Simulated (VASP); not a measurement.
# Zr (Im-3m) in VASP: a series of runs, part 2 of 2

VASP 6.6.1.

**6. Relaxation of cell and atoms, PBE**

This run uses another cell than the first one, of 22.76 Å³/atom, 1.022 times its volume.

INCAR reads:

```
  PREC = Accurate
  ENCUT = 600
  EDIFF = 1E-6
  ISMEAR = -1
  SIGMA = 0.05
  LREAL = False
  LASPH = True
  NELM = 100
  ALGO = Normal
  ISIF = 3
  LWAVE = False
  LCHARG = False
  GGA = PE
  IBRION = 2
  NSW = 100
  EDIFFG = -0.005
```

KPOINTS reads:

```
regular mesh
0
Gamma
  16 16 16
```

POSCAR reads:

```
Zr
1.0
   -1.7852584892      1.7852584892      1.7852584892
    1.7852584892     -1.7852584892      1.7852584892
    1.7852584892      1.7852584892     -1.7852584892
Zr
1
Direct
    0.0000000000      0.0000000000      0.0000000000
```

Potentials or basis: VASP PAW PBE potentials, release 64 (Zr_sv).

Run with:

```sh
cat potpaw_PBE.64/Zr_sv/POTCAR > POTCAR
mpirun -np 1 vasp_std > vasp.out
```

OUTCAR:

```text
PREC = Accurate
   ENCUT = 600
   EDIFF = 1E-6
   ISMEAR = -1
   LREAL = False
   LASPH = True
   NELM = 100
   ISIF = 3
   GGA = PE
   IBRION = 2
   NSW = 100
   EDIFFG = -0.005

 ion  position               nearest neighbor table
   1  0.000  0.000  0.000-

  LATTYP: Found a body centered cubic cell.
 ALAT       =     3.5705169784

  Lattice vectors:

 A1 = (  -1.7852584892,   1.7852584892,   1.7852584892)
 A2 = (   1.7852584892,  -1.7852584892,   1.7852584892)
 A3 = (   1.7852584892,   1.7852584892,  -1.7852584892)

Analysis of symmetry for initial positions (statically):
=====================================================================
 Subroutine PRICEL returns:
 Original cell was already a primitive cell.

 Routine SETGRP: Setting up the symmetry group for a
 body centered cubic supercell.

 Subroutine GETGRP returns: Found 48 space group operations
 (whereof 48 operations were pure point group operations)
 out of a pool of 48 trial point group operations.

[... 167 lines left out ...]
  --------------------------------------------------------------------------------------
  -------------------------------------------------------------------------------------
  Total        0.0531079      0.0531079      0.0531079      0.0000000      0.0000000     -0.0000000
  in kB        3.7385747      3.7385747      3.7385747      0.0000000      0.0000000     -0.0000000
  external PRESSURE =       3.7385747 kB  Pullay stress =       0.0000000 kB
[... 57 lines left out ...]
--------------------------------------- Ionic step        3  -------------------------------------------

 number of electron      12.0000000 magnetization

 Free energy of the ion-electron system (eV)
  ---------------------------------------------------
  ext. energy  EPLUGINS =         0.00000000
  ---------------------------------------------------
  free energy    TOTEN  =        -8.44330108 eV

  energy without entropy =       -8.42760983  energy(sigma->0) =       -8.43545545

 E-fermi :   8.9129     XC(G=0): -11.1614

 val. band max:        8.9090372940   @ k =  -0.3750  -0.4375   0.0625
 cond. band min:       8.9374915696   @ k =   0.1250   0.1250   0.0625
 fundamental gap:      0.0284542756
 Fermi energy:         8.9129448433

 k-point     1 :       0.0000    0.0000    0.0000
  band No.  band energies     occupation
      1     -39.5386      2.00000
      2     -17.0253      2.00000
      3     -17.0253      2.00000
      4     -17.0253      2.00000
      5       3.5193      2.00000
      6      10.0508      0.00000
      7      10.0508      0.00000
      8      10.0508      0.00000
      9      12.5711      0.00000
     10      12.5711      0.00000
[... 287 lines left out ...]
 k-point    24 :       0.2500    0.1875    0.0000
  band No.  band energies     occupation
      1     -39.3943      2.00000
      2     -17.8278      2.00000
      3     -17.3552      2.00000
      4     -17.1134      2.00000
      5       6.7048      2.00000
      6       8.3963      1.99993
      7       8.9461      0.68052
      8      12.0574      0.00000
      9      13.2543      0.00000
     10      14.6627      0.00000

 [... further k-points ...]
[... 5 lines left out ...]
  --------------------------------------------------------------------------------------
  -------------------------------------------------------------------------------------
  Total       -0.0000559     -0.0000559     -0.0000559      0.0000000      0.0000000     -0.0000000
  in kB       -0.0039184     -0.0039184     -0.0039184      0.0000000      0.0000000     -0.0000000
  external PRESSURE =      -0.0039184 kB  Pullay stress =       0.0000000 kB
[... 16 lines left out ...]
  FREE ENERGIE OF THE ION-ELECTRON SYSTEM (eV)
  ---------------------------------------------------
  free  energy   TOTEN  =        -8.4433010765 eV

  energy  without entropy=       -8.4276098332  energy(sigma->0) =       -8.43545545

 reached required accuracy - stopping structural energy minimisation
```

CONTCAR:

```text
Zr
   1.00000000000000
    -1.7876636251721600    1.7876636251721600    1.7876636251721600
     1.7876636251721600   -1.7876636251721600    1.7876636251721600
     1.7876636251721600    1.7876636251721600   -1.7876636251721600
  Zr
     1
Direct
     0.0000000000000000    0.0000000000000000    0.0000000000000000

  0.00000000E+00  0.00000000E+00  0.00000000E+00
```

It took 61 s on 1 thread of AMD EPYC 7R13 (Zen 3), shared host; peak memory 0.16 GiB.

Results:

- Free energy: -8.4433 eV
- Relaxed volume: 22.85 Å³/atom
- Relaxed cell: a = 3.096 Å, b = 3.096 Å, c = 3.096 Å, α = 109.47°, β = 109.47°, γ = 109.47°
- Space group after relaxing (to 0.05 Å): Im-3m (No. 229)
- Energy gained by relaxing: 0.1 meV/atom
- Ionic steps: 3
- Pressure after relaxing: 0.0 GPa
- Band gap on the k mesh: zero (band 6 reaches 10.05 eV, above the bottom of band 7 at 8.17 eV)

The path:
```csv
step,energy change (eV),largest force (eV/Å),pressure (GPa),volume (Å³)
1,0.0000,0.0000,0.37,22.76
2,0.0000,0.0000,-0.30,22.93
3,-0.0001,0.0000,0.00,22.85
```

Final structure:
```cif
data_structure
_symmetry_space_group_name_H-M 'P 1'
_symmetry_Int_Tables_number 1
_cell_length_a 3.0963
_cell_length_b 3.0963
_cell_length_c 3.0963
_cell_angle_alpha 109.471
_cell_angle_beta 109.471
_cell_angle_gamma 109.471
_cell_volume 22.85
loop_
_atom_site_label
_atom_site_type_symbol
_atom_site_fract_x
_atom_site_fract_y
_atom_site_fract_z
_atom_site_occupancy
Zr1 Zr 0.00000 0.00000 0.00000 1
```

**7. The runs side by side**

| task | cell | cutoff (eV) | gap on the mesh (eV) | pressure (GPa) |
| --- | --- | --- | --- | --- |
| single point | a = 3.070 Å, angles 109.5°, 1 atom | 520 | none | 2.4 |
| single point | a = 3.096 Å, angles 109.5°, 1 atom | 520 | none | 0.0 |
| single point | a = 3.122 Å, angles 109.5°, 1 atom | 520 | none | -2.1 |
| single point | a = 3.147 Å, angles 109.5°, 1 atom | 520 | none | -4.0 |
| relaxation of cell and atoms | relaxed from a = 3.092 Å, angles 109.5°, 1 atom | 600 | none | 0.0 |

Alike in all rows: level PBE; potentials or basis VASP PAW PBE potentials, release 64 (Zr_sv); no spin polarisation; k mesh 16 × 16 × 16; smearing fermi-dirac 0.05 eV.

Total energies depend on the potentials used, so only differences within one code and one set of settings carry meaning.
